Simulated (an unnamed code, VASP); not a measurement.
Zn3Cl in VASP and in the unnamed code

File INCAR:

```
PREC = Accurate
ENCUT = 600
EDIFF = 1E-6
ISMEAR = 0
SIGMA = 0.1
LREAL = False
LASPH = True
NELM = 100
ALGO = Normal
ISIF = 3
LWAVE = False
LCHARG = False
GGA = PE
IBRION = 2
NSW = 90
EDIFFG = -0.04
```

Contents of KPOINTS:

```
Automatic mesh
0
Gamma
  3 3 4
```

Contents of POSCAR:

```
Zn3Cl
1.0
    5.8363496254      0.0000000000      0.0000000000
   -2.9181748127      5.0544270410      0.0000000000
    0.0000000000      0.0000000000      4.6845710783
Zn Cl
6 2
Direct
    0.8330000000      0.6660000000      0.2500000000
    0.1670000000      0.8330000000      0.7500000000
    0.3340000000      0.1670000000      0.2500000000
    0.1670000000      0.3340000000      0.7500000000
    0.8330000000      0.1670000000      0.2500000000
    0.6660000000      0.8330000000      0.7500000000
    0.3333333333      0.6666666667      0.2500000000
    0.6666666667      0.3333333333      0.7500000000
```

Input for the unnamed code:

```yaml
crystal:
  lattice:
    - [5.8363496254, 0.0, 0.0]
    - [-2.9181748127, 5.054427041, 0.0]
    - [0.0, 0.0, 4.6845710783]
  atoms:
    - { symbol: Zn, position: [0.833, 0.666, 0.25] }
    - { symbol: Zn, position: [0.167, 0.833, 0.75] }
    - { symbol: Zn, position: [0.334, 0.167, 0.25] }
    - { symbol: Zn, position: [0.167, 0.334, 0.75] }
    - { symbol: Zn, position: [0.833, 0.167, 0.25] }
    - { symbol: Zn, position: [0.666, 0.833, 0.75] }
    - { symbol: Cl, position: [0.3333333333, 0.6666666667, 0.25] }
    - { symbol: Cl, position: [0.6666666667, 0.3333333333, 0.75] }
basis:
  ecutwfc: 420
kpoints:
  mp_grid: { grid: [3, 3, 4] }
hamiltonian:
  xc: pbe
scf:
  occupations: { method: gaussian, width: 0.1 }
  lower_state_search: "off"
output:
  forces: true
  stress: true
  eigenvalues: true
relax:
  adjacent_minimum: "off"
  f_tol: 0.04
  max_steps: 70
  cell: { stress_tol: 0.4 }
```

Alike in both runs: task relaxation of cell and atoms; functional PBE; k mesh 3 × 3 × 4; occupations gaussian, width 0.1 eV; no spin polarisation.

|  | VASP | unnamed code |
| --- | --- | --- |
| version | VASP 6.6.1 | unnamed code |
| potentials or method | VASP PAW PBE potentials, release 64 (Zn, Cl), cutoff 600 eV | scalar-relativistic, plane waves, PAW |
| valence electrons in the cell | 86 | 86 |

|  | VASP | unnamed code | unnamed code less VASP |
| --- | --- | --- | --- |
| gap on the k mesh at the Fermi level, each at its own relaxed structure (eV) | none | none | - |
| relaxed volume (Å³/atom) | 21.01 | 20.87 | -0.131 |
| relaxed length of the cell vector where the two differ most in proportion (Å) | 3.722 | 3.695 | -0.0269 |

A gap of «none» marks a metal or a gap that the smearing closes.

The k mesh is coarse, so the values compare programs but aren't converged. Noted on VASP's run: the volume moved by over 15 %.

Run times:

|  | VASP | unnamed code |
| --- | --- | --- |
| wall time | not given | 120 s |
| run on | 1 core | 1 thread |
| processor | AMD EPYC 7571 | Intel Xeon Platinum 8259CL (Skylake/Cascade Lake) |
| launch command | `mpirun -np 1 vasp_std > vasp.out` | `dft run input.yaml --threads 1 --pin off --max-ram 2560MiB --backend cpu --events-out ev --progress --plain --runs-dir out` |

Each time is that of a single run on a host shared with other jobs, which can slow it. The unnamed code's time covers its whole relaxation, of 14 steps. The unnamed code was a development build.
